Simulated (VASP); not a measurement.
The system is BeCdO2.

```
Be Cd O
1.0
     0.00000    3.02340    2.81769
     3.00225    0.00000    2.81769
     3.00225    3.02340    0.00000
Be Cd O
1 1 2
Direct
  0.72101 0.72101 0.27899
  0.16186 0.16186 0.83814
  0.66145 0.24132 0.33855
  0.24132 0.66145 0.75868
```

The cell was generated, and may not be a known phase.

| Quantity | Value |
| --- | --- |
| Program | VASP 6.6.1 |
| Task | relaxation of cell and atoms |
| Functional | PBE |
| Potentials or basis | VASP PAW PBE potentials, release 64 (Be, Cd, O) |
| Cutoff | 600 eV |
| k mesh | 4 × 4 × 4 |
| Occupations | gaussian, width 0.15 eV |
| Spin | no spin polarisation |

At the start: pressure 2.5 GPa; volume 12.79 Å³/atom.

Question: How do energy, volume and symmetry change on relaxing?

Answer: Over 26 steps the energy falls by 636.3 meV/atom and the volume is 17.57 Å³/atom (+37.4 %); space group Fmm2 (No. 42, to 0.1 Å) before and after.

Step by step:
| step | energy change (eV) | largest force (eV/Å) | pressure (GPa) | volume (Å³) |
| --- | --- | --- | --- | --- |
| 1 | 0.0000 | 2.3696 | 2.54 | 51.15 |
| 2 | -0.4551 | 2.8445 | 2.42 | 52.65 |
| 3 | -0.5816 | 3.7947 | 6.62 | 54.07 |
| 4 | -0.7038 | 3.9518 | 6.82 | 54.59 |
| 5 | -1.0710 | 4.2696 | 8.00 | 56.16 |
| 6 | -1.6617 | 4.0641 | 12.41 | 59.37 |
| 7 | -1.4233 | 2.0295 | 21.52 | 66.03 |
| 8 | -1.7823 | 3.0234 | 17.55 | 62.40 |
| 9 | -2.2412 | 1.1988 | 9.44 | 66.57 |
| 10 | -2.3515 | 1.1221 | 5.21 | 69.62 |
| 11 | -2.3567 | 1.1919 | 4.19 | 70.49 |
| 12 | -2.4071 | 0.8132 | 2.50 | 70.87 |
| 13 | -2.4353 | 0.8801 | 0.17 | 71.43 |
| 14 | -2.4638 | 0.6200 | -0.13 | 71.66 |
| 15 | -2.4968 | 0.3309 | -0.94 | 72.28 |
| 16 | -2.4969 | 0.3299 | -0.99 | 72.31 |
| 17 | -2.5035 | 0.3557 | -0.29 | 71.88 |
| 18 | -2.5072 | 0.4255 | 0.70 | 71.28 |
| 19 | -2.5112 | 0.3901 | 0.70 | 71.17 |
| 20 | -2.5215 | 0.3797 | 0.70 | 70.84 |
| 21 | -2.5343 | 0.3201 | 0.72 | 70.18 |
| 22 | -2.5233 | 0.5668 | 0.91 | 68.87 |
| 23 | -2.5365 | 0.2787 | 0.75 | 69.83 |
| 24 | -2.5418 | 0.1396 | 0.50 | 69.97 |
| 25 | -2.5440 | 0.0867 | 0.25 | 70.13 |
| 26 | -2.5453 | 0.0646 | 0.31 | 70.27 |

Final structure:
```
Be Cd O
1.0
     0.00000    3.61586    3.12349
     3.11079    0.00000    3.12349
     3.11079    3.61586    0.00000
Be Cd O
1 1 2
Direct
  0.59317 0.59317 0.40683
  0.18671 0.18671 0.81329
  0.71722 0.28855 0.28278
  0.28855 0.71722 0.71145
```

Caveat: the k points lie up to 0.42 Å⁻¹ apart in the final cell; the volume moved by over 15 % at a fixed basis, so the end points are rough; the relaxation stopped at a loose force limit of 0.08 eV/Å, so its end isn't a converged minimum.

Time and hardware: the PBE cell relaxation behind this (4 atoms in its input) took 7.3 min (wall time) on one MPI rank of Intel Xeon 8481C. Command: `mpirun -np 1 vasp_std > vasp.out`. The host was shared with other jobs.
